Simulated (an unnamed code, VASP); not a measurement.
# Ba2BiSb2 in VASP and in the unnamed code

INCAR

```
ALGO     = Normal         # electronic algorithm
EDIFF    = 1E-6           # SCF threshold, eV
EDIFFG   = -0.01          # ionic threshold
ENCUT    = 600            # plane-wave cutoff, eV
GGA      = PS             # functional
IBRION   = 2              # ionic algorithm
ISIF     = 3              # what is computed and relaxed
ISMEAR   = -1             # smearing method
LASPH    = True           # aspherical terms in the spheres
LCHARG   = False          # write CHGCAR
LREAL    = False          # projectors in reciprocal space
LWAVE    = False          # write WAVECAR
NELM     = 80             # most SCF steps
NSW      = 80             # ionic steps
PREC     = Accurate       # precision mode
SIGMA    = 0.1            # smearing width, eV
```

File KPOINTS:

```
k-points
0
Gamma
  6 6 6
```

File POSCAR:

```
Ba2BiSb2
1.0
   -2.4013000000      3.8439000000      4.9500000000
    2.4013000000     -3.8439000000      4.9500000000
    2.4013000000      3.8439000000     -4.9500000000
Ba Sb Bi
2 2 1
Direct
    0.7202100000      0.2202100000      0.5000000000
    0.2797900000      0.7797900000      0.5000000000
    0.7016000000      0.5000000000      0.2016000000
    0.2984000000      0.5000000000      0.7984000000
    0.0000000000      0.0000000000      0.0000000000
```

Input for the unnamed code:

```yaml
crystal:
  lattice:
    - [-2.4013, 3.8439, 4.95]
    - [2.4013, -3.8439, 4.95]
    - [2.4013, 3.8439, -4.95]
  atoms:
    - { symbol: Ba, position: [0.72021, 0.22021, 0.5] }
    - { symbol: Ba, position: [0.27979, 0.77979, 0.5] }
    - { symbol: Sb, position: [0.7016, 0.5, 0.2016] }
    - { symbol: Sb, position: [0.2984, 0.5, 0.7984] }
    - { symbol: Bi, position: [0.0, 0.0, 0.0] }
  symmetry: { tolerance: 0.0003 }
hamiltonian:
  xc: pbesol
  pseudopotentials: { kind: paw, paw: { folder: soft_1 } }
basis:
  ecutwfc: 420
magnetization:
  spin_polarized: false
scf:
  occupations: { method: fermi_dirac, width: 0.1 }
kpoints:
  mp_grid: { grid: [6, 6, 6], shift: [0, 0, 0] }
output:
  forces: true
  stress: true
  eigenvalues: true
relax:
  max_steps: 60
  cell: {}
```

Alike in both runs: task relaxation of cell and atoms; functional PBEsol; k mesh 6 × 6 × 6; occupations fermi-dirac, width 0.1 eV; no spin polarisation.

|  | VASP | unnamed code |
| --- | --- | --- |
| version | VASP 6.6.1 | unnamed code |
| potentials or method | VASP PAW PBE potentials, release 64 (Ba_sv, Sb, Bi_d) | PAW plane waves |
| plane-wave cutoff (eV) | 600 | 420 |
| valence electrons in the cell | 45 | 65 |

|  | VASP | unnamed code | unnamed code less VASP |
| --- | --- | --- | --- |
| gap on the k mesh at the Fermi level, each at its own relaxed structure (eV) | none | none | - |
| relaxed volume (Å³/atom) | 35.80 | 35.50 | -0.306 |
| relaxed length of the cell vector where the two differ most in proportion (Å) | 6.681 | 6.662 | -0.0191 |

VASP's potentials were made for PBE, not for PBEsol, and the unnamed code warns of the same on its side. A gap of «none» marks a metal or a gap that the smearing closes. VASP's potentials hold 45 valence electrons a cell and the unnamed code's 65, so a difference there can come from the potentials and not from the codes.

Neither program's run includes spin-orbit coupling.

How long it took:

|  | VASP | unnamed code |
| --- | --- | --- |
| wall time | not given | 29 s |
| run on | 1 core | 2 threads |
| processor | Intel Xeon 8259CL | AMD EPYC 9R14 (Zen 4) |
| launch command | `mpirun -np 1 vasp_std > vasp.out` | `dft run input.yaml --threads 2 --pin off --max-ram 5632MiB --backend cpu --events-out ev --progress --plain --runs-dir out` |

Each run was timed once on a host shared with other jobs, which can slow it. The unnamed code's time covers its whole relaxation, of 5 steps. The unnamed code was a development build. These times show the scale of the cost.
